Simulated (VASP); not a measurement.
# NiSb (Fm-3m) in VASP: notebook

The runs below take NiSb through single point, with PBE.

Program: VASP 6.6.1. These are calculated values, not measurements. Logs are shortened: lines on timing, memory, paths and dates and some standing lists are left out, and cuts for length are marked.

**1. The cell of the first run**

The structure is cubic, space group Fm-3m (No. 225). The conventional cell has a = 5.267 Å, b = 5.267 Å, c = 5.267 Å, α = 90.00°, β = 90.00°, γ = 90.00°. Within 3.5 Å of Ni (site symmetry m-3m) lie 6 Sb at 2.63 Å. Within 3.5 Å of Sb (site symmetry m-3m) lie 6 Ni at 2.63 Å.

**2. Single point, PBE**

Contents of INCAR:

```
PREC     = Accurate       # precision mode
ENCUT    = 520            # plane-wave cutoff, eV
EDIFF    = 1E-6           # SCF threshold, eV
ISMEAR   = 0              # smearing method
SIGMA    = 0.05           # smearing width, eV
LREAL    = F              # projectors in reciprocal space
LASPH    = T              # aspherical terms in the spheres
NELM     = 100            # most SCF steps
ALGO     = Normal         # electronic algorithm
ISIF     = 2              # what is computed and relaxed
LWAVE    = F              # write WAVECAR
LCHARG   = T              # write CHGCAR
GGA      = PE             # functional
LELF     = T              # ELF
LVHAR    = T            
NBANDS   = 14             # bands
```

Contents of KPOINTS:

```
regular mesh
0
Gamma
  12 12 12
```

Contents of POSCAR:

```
NiSb
1.0
    0.0000000000      2.6337378275      2.6337378275
    2.6337378275      0.0000000000      2.6337378275
    2.6337378275      2.6337378275      0.0000000000
Ni Sb
1 1
Direct
    0.5000000000      0.5000000000      0.5000000000
    0.0000000000      0.0000000000      0.0000000000
```

Potentials or basis: VASP PAW PBE potentials, release 64 (Ni, Sb).

Run with:

```console
$ cat potpaw_PBE.64/Ni/POTCAR potpaw_PBE.64/Sb/POTCAR > POTCAR
$ mpirun -np 1 vasp_std > vasp.out
```

OUTCAR:

```text
PREC = Accurate
   ENCUT = 520
   EDIFF = 1E-6
   ISMEAR = 0
   LREAL = F
   LASPH = T
   NELM = 100
   ISIF = 2
   GGA = PE

 ion  position               nearest neighbor table
   1  0.500  0.500  0.500-   2 2.63   2 2.63   2 2.63   2 2.63   2 2.63   2 2.63
   2  0.000  0.000  0.000-   1 2.63   1 2.63   1 2.63   1 2.63   1 2.63   1 2.63

  LATTYP: Found a face centered cubic cell.
 ALAT       =     5.2674756550

  Lattice vectors:

 A1 = (   0.0000000000,   2.6337378275,   2.6337378275)
 A2 = (   2.6337378275,   0.0000000000,   2.6337378275)
 A3 = (   2.6337378275,   2.6337378275,   0.0000000000)

Analysis of symmetry for initial positions (statically):
=====================================================================
 Subroutine PRICEL returns:
 Original cell was already a primitive cell.

 Routine SETGRP: Setting up the symmetry group for a
 face centered cubic supercell.

 Subroutine GETGRP returns: Found 48 space group operations
 (whereof 48 operations were pure point group operations)
 out of a pool of 48 trial point group operations.

The static configuration has the point symmetry O_h .

Analysis of symmetry for dynamics (positions and initial velocities):
=====================================================================
 Subroutine PRICEL returns:
 Original cell was already a primitive cell.

 Routine SETGRP: Setting up the symmetry group for a
 face centered cubic supercell.

 Subroutine GETGRP returns: Found 48 space group operations
 (whereof 48 operations were pure point group operations)
 out of a pool of 48 trial point group operations.

The dynamic configuration has the point symmetry O_h .

 Subroutine INISYM returns: Found 48 space group operations
 (whereof 48 operations are pure point group operations),
 and found     1 'primitive' translations

----------------------------------------------------------------------------------------

                                     Primitive cell

  volume of cell :      36.5382

  direct lattice vectors                    reciprocal lattice vectors
     0.000000000  2.633737828  2.633737828    -0.189844257  0.189844257  0.189844257
     2.633737828  0.000000000  2.633737828     0.189844257 -0.189844257  0.189844257
     2.633737828  2.633737828  0.000000000     0.189844257  0.189844257 -0.189844257

  length of vectors
     3.724667755  3.724667755  3.724667755     0.328819898  0.328819898  0.328819898

  position of ions in fractional coordinates (direct lattice)
     0.500000000  0.500000000  0.500000000
     0.000000000  0.000000000  0.000000000

  ion indices of the primitive-cell ions
   primitive index   ion index
[... 87 lines left out ...]
   EMIN   =  10.00;   EMAX   =-10.00  energy-range for DOS
   EFERMI =   0.00;   METHOD = LEGACY
   ISMEAR =     0;   SIGMA  =   0.05  broadening in eV -4-tet -1-fermi 0-gaus
   EFERMI_NEDOS =   21; number of points for ismear=-14 and -15
   IALGO  =     38    algorithm
   IMIX   =      4    mixing-type and parameters
     AMIX     =   0.40;   BMIX     =  1.00
     AMIX_MAG =   1.60;   BMIX_MAG =  1.00
  volume/ion in A,a.u.               =      18.27       123.29
  Fermi-wavevector in a.u.,A,eV,Ry     =   1.216716  2.299261 20.142050  1.480399
  Thomas-Fermi vector in A             =   2.352061
   LORBIT       =      0    0 simple, 1 ext, 2 COOP (PROOUT), +10 PAW based schemes
   GGA     = PE    functional components
   LHFCALC =     F    Hartree Fock is set to
   AEXX    =    0.0000 exact exchange contribution
   IVDW    =     0    specifies the selected vdW correction
   LEPSILON=     F    determine dielectric tensor
   LRPA    =     F    only Hartree local field effects (RPA)
 non-spin polarized calculation
 Gauss-broadening in eV      SIGMA  =   0.05
  energy-cutoff  :      520.00
  volume of cell :       36.54
 maximum number of plane-waves:      1004
   NGX = 13   NGY = 13   NGZ = 13

 number of electron      15.0000000 magnetization

 Free energy of the ion-electron system (eV)
  ---------------------------------------------------
  ext. energy  EPLUGINS =         0.00000000
  ---------------------------------------------------
  free energy    TOTEN  =        -9.61633988 eV

  energy without entropy =       -9.61463772  energy(sigma->0) =       -9.61548880

 E-fermi :   8.8837     XC(G=0): -11.2312

 val. band max:        8.8751100507   @ k =  -0.2500   0.2500   0.0833
 cond. band min:       8.9055405909   @ k =   0.5000   0.3333   0.0000
 fundamental gap:      0.0304305402
 Fermi energy:         8.8837391593

 k-point     1 :       0.0000    0.0000    0.0000
  band No.  band energies     occupation
      1      -3.3100      2.00000
      2       7.1036      2.00000
      3       7.1036      2.00000
      4       7.1036      2.00000
      5       7.1501      2.00000
      6       7.1501      2.00000
      7      11.1420      0.00000
      8      11.1420      0.00000
      9      11.1420      0.00000
     10      16.1420      0.00000
     11      17.9140      0.00000
     12      18.0873      0.00000
     13      18.0873      0.00000
     14      18.0873      0.00000
[... 377 lines left out ...]
      1      -0.3687      2.00000
      2       3.0751      2.00000
      3       5.7929      2.00000
      4       6.1406      2.00000
      5       7.4811      2.00000
      6       7.4918      2.00000
      7       7.7083      2.00000
      8       9.8688      0.00000
      9      11.3828      0.00000
     10      13.6742      0.00000
     11      16.4233      0.00000
     12      16.9336      0.00000
     13      20.3086      0.00000
     14      21.1034      0.00000

 [... further k-points ...]

------------------------ aborting loop because EDIFF is reached ----------------------------------------

  FORCE on cell =-STRESS in cart. coord.  units (eV):
  Direction    XX          YY          ZZ          XY          YZ          ZX
  --------------------------------------------------------------------------------------
  -------------------------------------------------------------------------------------
  Total       -0.0342813     -0.0342813     -0.0342813      0.0000000      0.0000000     -0.0000000
  in kB       -1.5032100     -1.5032100     -1.5032100      0.0000000      0.0000000     -0.0000000
  external PRESSURE =      -1.5032100 kB  Pullay stress =       0.0000000 kB

 VOLUME and BASIS-vectors are now :
 -----------------------------------------------------------------------------
  energy-cutoff  :      520.00
  volume of cell :       36.54
      direct lattice vectors                 reciprocal lattice vectors
     0.000000000  2.633737828  2.633737828    -0.189844257  0.189844257  0.189844257
     2.633737828  0.000000000  2.633737828     0.189844257 -0.189844257  0.189844257
     2.633737828  2.633737828  0.000000000     0.189844257  0.189844257 -0.189844257

 POSITION                                       TOTAL-FORCE (eV/Angst)
 -----------------------------------------------------------------------------------
      2.63374      2.63374      2.63374        -0.000000     -0.000000     -0.000000
      0.00000      0.00000      0.00000         0.000000      0.000000      0.000000
 -----------------------------------------------------------------------------------
    total drift:                                0.000000      0.000000      0.000000

  FREE ENERGIE OF THE ION-ELECTRON SYSTEM (eV)
  ---------------------------------------------------
  free  energy   TOTEN  =        -9.6163398834 eV

  energy  without entropy=       -9.6146377207  energy(sigma->0) =       -9.61548880
```

OSZICAR:

```text
N       E                     dE             d eps       ncg     rms          rms(c)
DAV:   1     0.595224007568E+02    0.59522E+02   -0.60394E+03  2016   0.103E+03
DAV:   2    -0.778572165666E+01   -0.67308E+02   -0.61880E+02  2112   0.201E+02
DAV:   3    -0.102438329246E+02   -0.24581E+01   -0.24233E+01  2616   0.440E+01
DAV:   4    -0.102771115684E+02   -0.33279E-01   -0.33267E-01  2310   0.497E+00
DAV:   5    -0.102779247366E+02   -0.81317E-03   -0.81315E-03  2676   0.844E-01    0.886E+00
DAV:   6    -0.120919686817E+02   -0.18140E+01   -0.21634E+01  2286   0.760E+01    0.139E+01
DAV:   7    -0.962808888290E+01    0.24639E+01   -0.74205E+00  2442   0.526E+01    0.178E+00
DAV:   8    -0.962589869839E+01    0.21902E-02   -0.30177E-01  2616   0.594E+00    0.137E+00
DAV:   9    -0.961636700884E+01    0.95317E-02   -0.58959E-02  2540   0.371E+00    0.251E-01
DAV:  10    -0.961632116374E+01    0.45845E-04   -0.10635E-03  2738   0.405E-01    0.166E-01
DAV:  11    -0.961634922311E+01   -0.28059E-04   -0.16756E-04  2432   0.101E-01    0.287E-02
DAV:  12    -0.961634356998E+01    0.56531E-05   -0.16839E-05  2574   0.564E-02    0.154E-02
DAV:  13    -0.961634070368E+01    0.28663E-05   -0.68356E-06  2620   0.249E-02    0.305E-03
DAV:  14    -0.961633988339E+01    0.82028E-06   -0.42923E-07  1464   0.666E-03
   1 F= -.96163399E+01 E0= -.96154888E+01  d E =-.170216E-02
```

stdout:

```text
POSCAR found type information on POSCAR NiSb
 POSCAR found :  2 types and       2 ions
 scaLAPACK will be used
 LDA part: xc-table for (Slater+PW92), standard interpolation
 POSCAR, INCAR and KPOINTS ok, starting setup
 FFT: planning ... GRIDC
 FFT: planning ... GRID_SOFT
 FFT: planning ... GRID
 WAVECAR not read
 entering main loop
```

Wall time 23 s (1 thread of AMD EPYC 9R45 (Zen 5), shared host); peak memory 0.15 GiB.

Results:

| Property | Result |
| --- | --- |
| Free energy | -9.6163 eV |
| Pressure | -0.2 GPa |
| Band gap on the k mesh | zero (an odd number of electrons rules out a gap without spin polarisation) |

Caveat: spin-orbit coupling is left out, which moves the levels of the heavy elements; an odd number of electrons without spin polarisation forces a metal; a magnetic or distorted state may lie lower.

**3. Single point, PBE, collinear spin (17.26 Å³/atom)**

This run uses another cell than the first one, of 17.26 Å³/atom.

Contents of INCAR:

```
PREC = Accurate ; ENCUT = 520
EDIFF = 1E-6 ; ISMEAR = 0
SIGMA = 0.05 ; LREAL = F
LASPH = T ; NELM = 150
ALGO = Normal ; ISIF = 2
LWAVE = F ; LCHARG = F
ISPIN = 2 ; MAGMOM = 0.05 0
LORBIT = 11 ; LMAXMIX = 4
GGA = PE ; NBANDS = 18
```

Contents of KPOINTS:

```
Automatic mesh
0
Gamma
  12 12 12
```

Contents of POSCAR:

```
NiSb
1.0
    0.0000000000      2.5845393232      2.5845393232
    2.5845393232      0.0000000000      2.5845393232
    2.5845393232      2.5845393232      0.0000000000
Ni Sb
1 1
Direct
    0.5000000000      0.5000000000      0.5000000000
    0.0000000000      0.0000000000      0.0000000000
```

Potentials or basis: VASP PAW PBE potentials, release 64 (Ni, Sb).

Run with:

```console
$ cat potpaw_PBE.64/Ni/POTCAR potpaw_PBE.64/Sb/POTCAR > POTCAR
$ mpirun -np 1 vasp_std > vasp.out
```

Wall time 55 s (1 thread of AMD EPYC 9R45 (Zen 5), shared host); peak memory 0.19 GiB.

Results (log left out):

```yaml
Free_energy: -9.5781 eV
Pressure: 6.5 GPa
Net_moment: 0.00 μB per cell
Valence_electrons_inside_the_program's_atomic_spheres: Ni 9.37; Sb 2.45
```

Levels at points of the mesh, in eV from the Fermi level:
Spin up:
```
           k point  band 3  band 4  band 5  band 6  band 7  band 8  band 9  band 10  band 11  band 12
(0.00, 0.00, 0.00)   -1.96   -1.96   -1.89   -1.89    2.44    2.44    2.44     8.11     8.97     9.41
(0.50, 0.00, 0.00)   -3.03   -3.03   -1.55   -1.55   -1.27    3.98    3.98     5.51     5.86     5.86
(0.50, 0.50, 0.00)   -2.55   -1.68   -1.37   -1.37   -1.29   -1.29   -0.87     2.02     5.57    15.34
```
Spin down:
```csv
k point,band 3,band 4,band 5,band 6,band 7,band 8,band 9,band 10,band 11,band 12
"(0.00, 0.00, 0.00)",-1.96,-1.96,-1.89,-1.89,2.44,2.44,2.44,8.11,8.97,9.41
"(0.50, 0.00, 0.00)",-3.03,-3.03,-1.55,-1.55,-1.27,3.98,3.98,5.51,5.86,5.86
"(0.50, 0.50, 0.00)",-2.55,-1.68,-1.37,-1.37,-1.29,-1.29,-0.87,2.02,5.57,15.34
```

Caveat: the cell stands under pressure; spin-orbit coupling is left out, which moves the levels of the heavy elements.

**4. Single point, PBE, collinear spin (18.23 Å³/atom)**

This run uses another cell than the first one, of 18.23 Å³/atom.

Contents of INCAR:

```
PREC = Accurate ; ENCUT = 520
EDIFF = 1E-7 ; ISMEAR = 0
SIGMA = 0.05 ; LREAL = False
LASPH = True ; NELM = 150
ALGO = Normal ; ISIF = 2
LWAVE = False ; LCHARG = False
ISPIN = 2 ; MAGMOM = 0.05 0
LORBIT = 11 ; LMAXMIX = 4
GGA = PE ; NBANDS = 18
```

KPOINTS is that of step 3.

Contents of POSCAR:

```
NiSb
1.0
    0.0000000000      2.6317312392      2.6317312392
    2.6317312392      0.0000000000      2.6317312392
    2.6317312392      2.6317312392      0.0000000000
Ni Sb
1 1
Direct
    0.5000000000      0.5000000000      0.5000000000
    0.0000000000      0.0000000000      0.0000000000
```

Run with:

```console
$ cat potpaw_PBE.64/Ni/POTCAR potpaw_PBE.64/Sb/POTCAR > POTCAR
$ mpirun -np 1 vasp_std > vasp.out
```

Run time: 68 s. Hardware: 1 thread of AMD EPYC 9R45 (Zen 5), shared host; peak memory 0.19 GiB.

The run converged. Its results:

```yaml
Free_energy: -9.6163 eV
Pressure: 0.1 GPa
Net_moment: 0.00 μB per cell
Valence_electrons_inside_the_program's_atomic_spheres: Ni 9.28; Sb 2.41
```

Levels at points of the mesh, in eV from the Fermi level:
Spin up:
```
           k point  band 3  band 4  band 5  band 6  band 7  band 8  band 9  band 10  band 11  band 12
(0.00, 0.00, 0.00)   -1.79   -1.79   -1.74   -1.74    2.27    2.27    2.27     7.29     9.03     9.21
(0.50, 0.00, 0.00)   -2.81   -2.81   -1.41   -1.41   -1.16    3.72    3.72     5.30     5.76     5.76
(0.50, 0.50, 0.00)   -2.32   -1.55   -1.25   -1.25   -1.20   -1.20   -0.82     1.78     5.51    14.74
```
Spin down:
| k point | band 3 | band 4 | band 5 | band 6 | band 7 | band 8 | band 9 | band 10 | band 11 | band 12 |
| --- | --- | --- | --- | --- | --- | --- | --- | --- | --- | --- |
| (0.00, 0.00, 0.00) | -1.79 | -1.79 | -1.74 | -1.74 | 2.27 | 2.27 | 2.27 | 7.29 | 9.03 | 9.21 |
| (0.50, 0.00, 0.00) | -2.81 | -2.81 | -1.41 | -1.41 | -1.16 | 3.72 | 3.72 | 5.30 | 5.76 | 5.76 |
| (0.50, 0.50, 0.00) | -2.32 | -1.55 | -1.25 | -1.25 | -1.20 | -1.20 | -0.82 | 1.78 | 5.51 | 14.74 |

Caveat: spin-orbit coupling is left out, which moves the levels of the heavy elements.

**5. Single point, PBE, collinear spin, ferromagnetic start**

Contents of INCAR:

```
SYSTEM = NiSb
PREC = Accurate
ENCUT = 520
EDIFF = 1E-6
ISMEAR = 0
SIGMA = 0.05
LREAL = .False.
LASPH = .True.
NELM = 150
ALGO = Normal
ISIF = 2
LWAVE = .False.
LCHARG = .False.
ISPIN = 2
MAGMOM = 0.5 0
LORBIT = 11
LMAXMIX = 4
GGA = PE
NBANDS = 18
```

Contents of KPOINTS:

```
Automatic mesh
0
Gamma
  12 12 12
  0 0 0
```

Contents of POSCAR:

```
NiSb
1.0
    0.0000000000      2.6337378275      2.6337378275
    2.6337378275      0.0000000000      2.6337378275
    2.6337378275      2.6337378275      0.0000000000
Ni Sb
1 1
Direct
    0.5000000000      0.5000000000      0.5000000000
    0.0000000000      0.0000000000      0.0000000000
```

Run with:

```console
$ cat potpaw_PBE.64/Ni/POTCAR potpaw_PBE.64/Sb/POTCAR > POTCAR
$ mpirun -np 1 vasp_std > vasp.out
```

Wall time 60 s (1 thread of AMD EPYC 9R45 (Zen 5), shared host); peak memory 0.19 GiB.

The run converged. Its results:

| Item | Value |
| --- | --- |
| Free energy | -9.6163 eV |
| Pressure | -0.1 GPa |
| Net moment | 0.00 μB per cell |
| Valence electrons inside the program's atomic spheres | Ni 9.28; Sb 2.41 |

Levels at points of the mesh, in eV from the Fermi level:
Spin up:
| k point | band 5 | band 6 | band 7 | band 8 | band 9 | band 10 |
| --- | --- | --- | --- | --- | --- | --- |
| (0.00, 0.00, 0.00) | -1.73 | -1.73 | 2.26 | 2.26 | 2.26 | 7.26 |
| (0.50, 0.00, 0.00) | -1.40 | -1.40 | -1.16 | 3.71 | 3.71 | 5.29 |
| (0.50, 0.50, 0.00) | -1.25 | -1.25 | -1.20 | -1.20 | -0.81 | 1.77 |
Spin down:
```tsv
k point	band 3	band 4	band 5	band 6	band 7	band 8	band 9	band 10	band 11	band 12
(0.00, 0.00, 0.00)	-1.78	-1.78	-1.73	-1.73	2.26	2.26	2.26	7.26	9.03	9.20
(0.50, 0.00, 0.00)	-2.80	-2.80	-1.40	-1.40	-1.16	3.71	3.71	5.29	5.75	5.75
(0.50, 0.50, 0.00)	-2.31	-1.54	-1.25	-1.25	-1.20	-1.20	-0.81	1.77	5.51	14.72
```

Caveat: spin-orbit coupling is left out, which moves the levels of the heavy elements.

**6. Summary**

| spin | cell | gap on the mesh (eV) | pressure (GPa) | moment (μB) |
| --- | --- | --- | --- | --- |
| off | a = 3.725 Å, angles 60.0°, 2 atoms | none | -0.2 | - |
| collinear | a = 3.655 Å, angles 60.0°, 2 atoms | none | 6.5 | 0.00 |
| collinear | a = 3.722 Å, angles 60.0°, 2 atoms | none | 0.1 | 0.00 |
| collinear, ferromagnetic start | a = 3.725 Å, angles 60.0°, 2 atoms | none | -0.1 | 0.00 |

Alike in all rows: task single point; level PBE; potentials or basis VASP PAW PBE potentials, release 64 (Ni, Sb); k mesh 12 × 12 × 12; cutoff (eV) 520; smearing gaussian 0.05 eV.

Caveats: spin-orbit coupling is left out, which moves the levels of the heavy elements; an odd number of electrons without spin polarisation forces a metal (at least some runs); a magnetic or distorted state may lie lower (at least some runs); the cell stands under pressure (at least some runs).

Absolute energies hang on the potentials; compare differences alone.

The gap in the log of VASP goes by the Fermi energy; the results here count the filled bands.